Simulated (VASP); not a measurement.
# AlN in VASP: single point with LDA

Aim: the single point of AlN with LDA.

All numbers are computed with VASP 6.6.1; they aren't measurements. Logs are shortened: lines on timing, memory, paths and dates and some standing lists are left out, and cuts for length are marked.

### 1 The cell of the first run

The typed cell holds 16 atoms: a = 6.260 Å, b = 6.260 Å, c = 5.017 Å, α = 90.00°, β = 90.00°, γ = 120.00°.

### 2 Single point, LDA

INCAR reads:

```
PREC = Accurate ; ENCUT = 600
EDIFF = 1E-6 ; ISMEAR = -1
SIGMA = 0.01 ; LREAL = False
LASPH = True ; NELM = 120
ALGO = Normal ; ISIF = 2
LWAVE = False ; LCHARG = False
NBANDS = 46 ; GGA_COMPAT = False
```

KPOINTS reads:

```
Automatic mesh
0
Gamma
  1 1 2
  0.25 0.25 0.25
```

POSCAR reads:

```
AlN
1.0
    6.2595139092      0.0000000618      0.0000000000
   -3.1297570081      5.4208980298      0.0000000000
    0.0000000000      0.0000000000      5.0174032950
Al N
8 8
Direct
    0.3335524029      0.1664661886      0.5000247806
    0.3335524029      0.6664661886      0.5000247806
    0.8335524029      0.1664661886      0.5000247806
    0.8335524029      0.6664661886      0.5000247806
    0.1664661886      0.3335524029      0.0000247806
    0.1664661886      0.8335524029      0.0000247806
    0.6664661886      0.3335524029      0.0000247806
    0.6664661886      0.8335524029      0.0000247806
    0.3319615438      0.1680198647      0.8799752194
    0.1680198647      0.3319615438      0.3799752194
    0.3319615438      0.6680198647      0.8799752194
    0.1680198647      0.8319615438      0.3799752194
    0.8319615438      0.1680198647      0.8799752194
    0.6680198647      0.3319615438      0.3799752194
    0.8319615438      0.6680198647      0.8799752194
    0.6680198647      0.8319615438      0.3799752194
```

Potentials or basis: VASP PAW LDA potentials, release 64 (Al, N).

Run with:

```bash
cat potpaw_LDA.64/Al/POTCAR potpaw_LDA.64/N/POTCAR > POTCAR
mpirun -np 1 vasp_std > vasp.out
```

OUTCAR:

```text
PREC = Accurate
   ENCUT = 600
   EDIFF = 1E-6
   ISMEAR = -1
   LREAL = False
   LASPH = True
   NELM = 120
   ISIF = 2

 ion  position               nearest neighbor table
   1  0.334  0.166  0.500-  10 1.89   9 1.91  14 1.91  12 1.91   6 3.09   6 3.09   7 3.09   7 3.09
                             5 3.09   5 3.09   2 3.13   2 3.13   3 3.13   3 3.13   4 3.13   4 3.13
   2  0.334  0.666  0.500-  12 1.89  11 1.91  16 1.91  10 1.91   5 3.09   5 3.09   8 3.09   8 3.09
                             6 3.09   6 3.09   1 3.13   1 3.13   4 3.13   4 3.13   3 3.13   3 3.13
   3  0.834  0.166  0.500-  14 1.89  13 1.91  10 1.91  16 1.91   8 3.09   8 3.09   5 3.09   5 3.09
                             7 3.09   7 3.09   4 3.13   4 3.13   1 3.13   1 3.13   2 3.13   2 3.13
   4  0.834  0.666  0.500-  16 1.89  15 1.91  12 1.91  14 1.91   7 3.09   7 3.09   6 3.09   6 3.09
                             8 3.09   8 3.09   3 3.13   3 3.13   2 3.13   2 3.13   1 3.13   1 3.13
   5  0.166  0.334  0.000-   9 1.89  10 1.91  11 1.91  13 1.91   2 3.09   2 3.09   3 3.09   3 3.09
                             1 3.09   1 3.09   6 3.13   6 3.13   7 3.13   7 3.13   8 3.13   8 3.13
   6  0.166  0.834  0.000-  11 1.89  12 1.91   9 1.91  15 1.91   1 3.09   1 3.09   4 3.09   4 3.09
                             2 3.09   2 3.09   5 3.13   5 3.13   8 3.13   8 3.13   7 3.13   7 3.13
   7  0.666  0.334  0.000-  13 1.89  14 1.91  15 1.91   9 1.91   4 3.09   4 3.09   1 3.09   1 3.09
                             3 3.09   3 3.09   8 3.13   8 3.13   5 3.13   5 3.13   6 3.13   6 3.13
   8  0.666  0.834  0.000-  15 1.89  16 1.91  13 1.91  11 1.91   3 3.09   3 3.09   2 3.09   2 3.09
                             4 3.09   4 3.09   7 3.13   7 3.13   6 3.13   6 3.13   5 3.13   5 3.13
   9  0.332  0.168  0.880-   5 1.89   1 1.91   6 1.91   7 1.91
[... 14 lines left out ...]
 A1 = (   6.2595139092,   0.0000000618,   0.0000000000)
 A2 = (  -3.1297570081,   5.4208980298,   0.0000000000)
 A3 = (   0.0000000000,   0.0000000000,   5.0174032950)

Analysis of symmetry for initial positions (statically):
=====================================================================
 Subroutine PRICEL returns following result:

  LATTYP: Found a hexagonal cell.
 ALAT       =     3.1297569546
 C/A-ratio  =     1.6031287310

  Lattice vectors:

 A1 = (   3.1297569546,   0.0000000309,   0.0000000000)
 A2 = (  -1.5648785040,   2.7104490149,   0.0000000000)
 A3 = (   0.0000000000,   0.0000000000,   5.0174032950)

   4 primitive cells build up your supercell.

 Routine SETGRP: Setting up the symmetry group for a
 hexagonal supercell.

 Subroutine GETGRP returns: Found  2 space group operations
 (whereof  1 operations were pure point group operations)
 out of a pool of 24 trial point group operations.

The static configuration has the point symmetry C_1 .
 The point group associated with its full space group is C_1h.

Analysis of symmetry for dynamics (positions and initial velocities):
=====================================================================
 Subroutine PRICEL returns following result:

  LATTYP: Found a hexagonal cell.
 ALAT       =     3.1297569546
 C/A-ratio  =     1.6031287310

  Lattice vectors:

 A1 = (   3.1297569546,   0.0000000309,   0.0000000000)
 A2 = (  -1.5648785040,   2.7104490149,   0.0000000000)
 A3 = (   0.0000000000,   0.0000000000,   5.0174032950)

   4 primitive cells build up your supercell.

 Routine SETGRP: Setting up the symmetry group for a
 hexagonal supercell.

 Subroutine GETGRP returns: Found  2 space group operations
 (whereof  1 operations were pure point group operations)
 out of a pool of 24 trial point group operations.

The dynamic configuration has the point symmetry C_1 .
 The point group associated with its full space group is C_1h.

 Subroutine INISYM returns: Found  2 space group operations
 (whereof  1 operations are pure point group operations),
 and found     4 'primitive' translations

----------------------------------------------------------------------------------------

                                     Primitive cell

  volume of cell :      42.5629

  direct lattice vectors                    reciprocal lattice vectors
     3.129756955  0.000000031  0.000000000     0.319513626  0.184471282  0.000000000
    -1.564878504  2.710449015  0.000000000    -0.000000004  0.368942559  0.000000000
     0.000000000  0.000000000  5.017403295     0.000000000  0.000000000  0.199306283

  length of vectors
     3.129756955  3.129756955  5.017403295     0.368942559  0.368942559  0.199306283

  position of ions in fractional coordinates (direct lattice)
     0.667104806  0.332932377  0.500024781
     0.332932377  0.667104806  0.000024781
     0.663923088  0.336039729  0.879975219
     0.336039729  0.663923088  0.379975219

  ion indices of the primitive-cell ions
   primitive index   ion index
                 1           1
                 2           5
                 3           9
                 4          10

----------------------------------------------------------------------------------------

 KPOINTS: Automatic mesh

Automatic generation of k-mesh.
 Grid dimensions read from file:
 generate k-points for:    1    1    2

 Generating k-lattice:

  Cartesian coordinates                     Fractional coordinates (reciprocal lattice)
     0.159756813  0.092235641  0.000000000     1.000000000 -0.000000000  0.000000000
    -0.000000002  0.184471279  0.000000000     0.000000000  1.000000000  0.000000000
     0.000000000  0.000000000  0.099653141     0.000000000  0.000000000  0.500000000

  Length of vectors
     0.184471279  0.184471279  0.099653141

  Shift w.r.t. Gamma in fractional coordinates (k-lattice)
     0.250000000  0.250000000  0.250000000

 Subroutine IBZKPT returns following result:
 ===========================================

 Found      8 irreducible k-points:

 Following reciprocal coordinates:
            Coordinates               Weight
  0.250000  0.250000  0.125000      2.000000
 -0.250000  0.500000  0.125000      4.000000
  0.500000  0.250000  0.125000      4.000000
 -0.250000 -0.250000  0.125000      2.000000
  0.250000  0.250000 -0.375000      2.000000
 -0.250000  0.500000 -0.375000      4.000000
  0.500000  0.250000 -0.375000      4.000000
 -0.250000 -0.250000 -0.375000      2.000000
   k-points           NKPTS =      8   k-points in BZ     NKDIM =      8   number of bands    NBANDS=     46
   number of dos      NEDOS =    301   number of ions     NIONS =     16
   total plane-waves  NPLWV = 100000
   dimension x,y,z NGX =    50 NGY =   50 NGZ =   40
   dimension x,y,z NGXF=   100 NGYF=  100 NGZF=   80
   ions per type =               8   8
   NGX,Y,Z   is equivalent  to a cutoff of  13.28, 13.28, 13.25 a.u.
   NGXF,Y,Z  is equivalent  to a cutoff of  26.56, 26.56, 26.51 a.u.
 SYSTEM =  unknown system
   PREC   = accura    normal or accurate (medium, high low for compatibility)
   ISTART =      0    job   : 0-new  1-cont  2-samecut
   ICHARG =      2    charge: 1-file 2-atom 10-const
   ISPIN  =      1    spin polarized calculation?
   LNONCOLLINEAR =      F non collinear calculations
   LSORBIT =      F    spin-orbit coupling
   LASPH  =      T    aspherical Exc in radial PAW
   ENCUT  =  600.0 eV  44.10 Ry    6.64 a.u.  12.50 12.50 10.02*2*pi/ulx,y,z
   NELM   =    120;   NELMIN=  2; NELMDL= -5     # of ELM steps
   EDIFF  = 0.1E-05   stopping-criterion for ELM
   LREAL  =      F    real-space projection
   EDIFFG = 0.1E-04   stopping-criterion for IOM
   NSW    =      0    number of steps for IOM
   IBRION =     -1    ionic relax: 0-MD 1-quasi-New 2-CG
   NFREE  =      0    steps in history (QN), initial steepest desc. (CG)
   ISIF   =      2    stress and relaxation
   ISYM   =      2    0-nonsym 1-usesym 2-fastsym
   POTIM  = 0.5000    time-step for ionic-motion
   TEBEG  =    0.0;   TEEND  =   0.0 temperature during run
   PSTRESS=    0.0 pullay stress
   NELECT =      64.0000    total number of electrons
   NUPDOWN=      -1.0000    fix difference up-down
   EMIN   =  10.00;   EMAX   =-10.00  energy-range for DOS
   EFERMI =   0.00;   METHOD = LEGACY
   ISMEAR =    -1;   SIGMA  =   0.01  broadening in eV -4-tet -1-fermi 0-gaus
   EFERMI_NEDOS =   21; number of points for ismear=-14 and -15
   IALGO  =     38    algorithm
   IMIX   =      4    mixing-type and parameters
     AMIX     =   0.40;   BMIX     =  1.00
     AMIX_MAG =   1.60;   BMIX_MAG =  1.00
  volume/ion in A,a.u.               =      10.64        71.81
  Fermi-wavevector in a.u.,A,eV,Ry     =   1.181511  2.232733 18.993310  1.395969
  Thomas-Fermi vector in A             =   2.317783
   LORBIT       =      0    0 simple, 1 ext, 2 COOP (PROOUT), +10 PAW based schemes
   GGA     = CA    functional components
   LHFCALC =     F    Hartree Fock is set to
   AEXX    =    0.0000 exact exchange contribution
   IVDW    =     0    specifies the selected vdW correction
   LEPSILON=     F    determine dielectric tensor
   LRPA    =     F    only Hartree local field effects (RPA)
 non-spin polarized calculation
  energy-cutoff  :      600.00
  volume of cell :      170.25
 maximum number of plane-waves:      5678
   NGX = 25   NGY = 25   NGZ = 21

 number of electron      64.0000000 magnetization

 Free energy of the ion-electron system (eV)
  ---------------------------------------------------
  ext. energy  EPLUGINS =         0.00000000
  ---------------------------------------------------
  free energy    TOTEN  =      -132.77298039 eV

  energy without entropy =     -132.77298039  energy(sigma->0) =     -132.77298039

 E-fermi :   5.5593     XC(G=0): -11.1730

 val. band max:        5.2962652861   @ k =  -0.2500  -0.2500   0.1250
 cond. band min:      10.8885167479   @ k =  -0.2500   0.5000   0.1250
 fundamental gap:      5.5922514618
 Fermi energy:         5.5593374598

 k-point     1 :       0.2500    0.2500    0.1250
  band No.  band energies     occupation
      1      -8.6301      2.00000
      2      -7.9787      2.00000
      3      -7.9787      2.00000
      4      -6.9116      2.00000
      5      -6.9081      2.00000
      6      -6.6498      2.00000
[... 365 lines left out ...]
     43      14.3815      0.00000
     44      14.4562      0.00000
 [bands above 44 left out]

------------------------ aborting loop because EDIFF is reached ----------------------------------------

  FORCE on cell =-STRESS in cart. coord.  units (eV):
  Direction    XX          YY          ZZ          XY          YZ          ZX
  --------------------------------------------------------------------------------------
  -------------------------------------------------------------------------------------
  Total       -9.7334434    -10.7136205     -5.2359162     -0.8488582     -0.0035678     -0.0020599
  in kB      -91.5980507   -100.8221559    -49.2733863     -7.9883090     -0.0335755     -0.0193849
  external PRESSURE =     -80.5645309 kB  Pullay stress =       0.0000000 kB

 VOLUME and BASIS-vectors are now :
 -----------------------------------------------------------------------------
  energy-cutoff  :      600.00
  volume of cell :      170.25
      direct lattice vectors                 reciprocal lattice vectors
     6.259513909  0.000000062  0.000000000     0.159756813  0.092235641  0.000000000
    -3.129757008  5.420898030  0.000000000    -0.000000002  0.184471279  0.000000000
     0.000000000  0.000000000  5.017403295     0.000000000  0.000000000  0.199306283

 POSITION                                       TOTAL-FORCE (eV/Angst)
 -----------------------------------------------------------------------------------
      1.56688      0.90240      2.50883         0.111312     -0.066043      0.018956
      0.00200      3.61285      2.50883         0.111312     -0.066043      0.018956
      4.69663      0.90240      2.50883         0.111312     -0.066043      0.018956
      3.13176      3.61285      2.50883         0.111312     -0.066043      0.018956
     -0.00194      1.80815      0.00012        -0.112851      0.063377      0.018956
     -1.56682      4.51860      0.00012        -0.112851      0.063377      0.018956
[... 8 lines left out ...]
      3.11694      3.62127      4.41519         0.176331     -0.100028     -0.018956
      1.57764      4.50998      1.90649        -0.174792      0.102693     -0.018956
 -----------------------------------------------------------------------------------
    total drift:                                0.000001      0.000002      0.003103

  FREE ENERGIE OF THE ION-ELECTRON SYSTEM (eV)
  ---------------------------------------------------
  free  energy   TOTEN  =      -132.7729803889 eV

  energy  without entropy=     -132.7729803889  energy(sigma->0) =     -132.77298039
```

Run time: 2.6 min. Hardware: 1 thread of Intel Xeon 8481C, shared host; peak memory 0.26 GiB.

Results:

```
Free energy            : -132.7730 eV
Pressure               : -8.1 GPa
Largest force          : 0.204 eV/Å
Band gap on the k mesh : 5.59 eV
```

Forces in eV/Å, atoms in the order of the input:
```
Al   0.111 -0.066  0.019
Al   0.111 -0.066  0.019
Al   0.111 -0.066  0.019
Al   0.111 -0.066  0.019
Al  -0.113  0.063  0.019
Al  -0.113  0.063  0.019
Al  -0.113  0.063  0.019
Al  -0.113  0.063  0.019
N    0.176 -0.100 -0.019
N   -0.175  0.103 -0.019
N    0.176 -0.100 -0.019
N   -0.175  0.103 -0.019
N    0.176 -0.100 -0.019
N   -0.175  0.103 -0.019
N    0.176 -0.100 -0.019
N   -0.175  0.103 -0.019
```

Stress tensor (GPa, compression positive):
```
 -9.16  -0.80   0.00
 -0.80 -10.08   0.00
  0.00   0.00  -4.93
```

Levels at points of the mesh, in eV from the valence-band top:
```csv
k point,band 29,band 30,band 31,band 32,band 33,band 34,band 35,band 36
"(0.25, 0.25, 0.12)",-0.38,-0.38,-0.27,0.00,5.64,6.33,6.70,6.70
```

Caveat: the k points lie up to 0.58 Å⁻¹ apart; a shifted mesh leaves out Γ, where band edges can lie. A k mesh can miss the band edges.
